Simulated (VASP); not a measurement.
**C: single point with PBE+D3(BJ)**

The system is C, a slab with vacuum.

```
CELL_PARAMETERS angstrom
7.39800 0.00000 0.00000
-3.69900 6.40686 0.00000
0.00000 0.00000 12.00000
ATOMIC_POSITIONS crystal
C 0.99506 0.99521 0.08303
C 0.21494 0.11322 0.07533
C 0.99292 0.32771 0.06588
C 0.20930 0.44360 0.07470
C 0.99148 0.66435 0.06969
C 0.21489 0.77682 0.06827
C 0.33298 0.99761 0.07636
C 0.54502 0.11667 0.08127
C 0.31316 0.32821 0.07087
C 0.53978 0.45334 0.06442
C 0.33339 0.67935 0.06947
C 0.55018 0.78094 0.07938
C 0.65908 0.00643 0.07134
C 0.87721 0.11041 0.07812
C 0.65641 0.34341 0.06678
C 0.87444 0.44215 0.06831
C 0.65845 0.66665 0.07512
C 0.88565 0.77467 0.07870
```

```
Program                : VASP 6.6.1
Task                   : single point
Functional             : PBE
Dispersion             : D3(BJ)
Potentials or basis    : VASP PAW PBE potentials, release 64 (C)
Cutoff                 : 520 eV
k mesh                 : 2 × 2 × 1
Occupations            : fermi-dirac, width 0.02 eV
Spin                   : no spin polarisation
Dipole correction      : no
Further INCAR settings : LREAL = Auto; ALGO = Normal; EDIFF = 1e-07; NBANDS = 51
```

- Largest force: 4.177 eV/Å
- Dispersion energy per atom: -0.089 eV

Forces in eV/Å, atoms in the order of the input:
```
C   -1.744  1.699 -0.616
C    0.482 -2.311  0.400
C   -2.775  1.065  1.351
C    0.881  0.966 -1.037
C    0.219 -0.490  0.006
C    0.486  1.478  0.455
C   -4.136  0.542 -0.224
C    2.535  0.199 -1.779
C    1.045  2.626  0.056
C    2.181 -2.213  0.746
C   -0.084 -3.923  0.719
C   -0.602  1.765 -1.078
C   -0.610 -1.064  1.764
C    2.906 -0.326 -0.788
C   -0.463 -1.207  0.762
C    1.126  0.383 -0.630
C    0.218  1.281 -0.003
C   -1.666 -0.473 -0.105
```

It took 3.9 min on 1 thread of Intel Xeon 8481C (shared host), peak memory 0.56 GiB.

Caveat: the k points lie up to 0.49 Å⁻¹ apart; the atoms stand as in a frame of molecular dynamics; there is no dipole correction, which matters where the two faces differ.
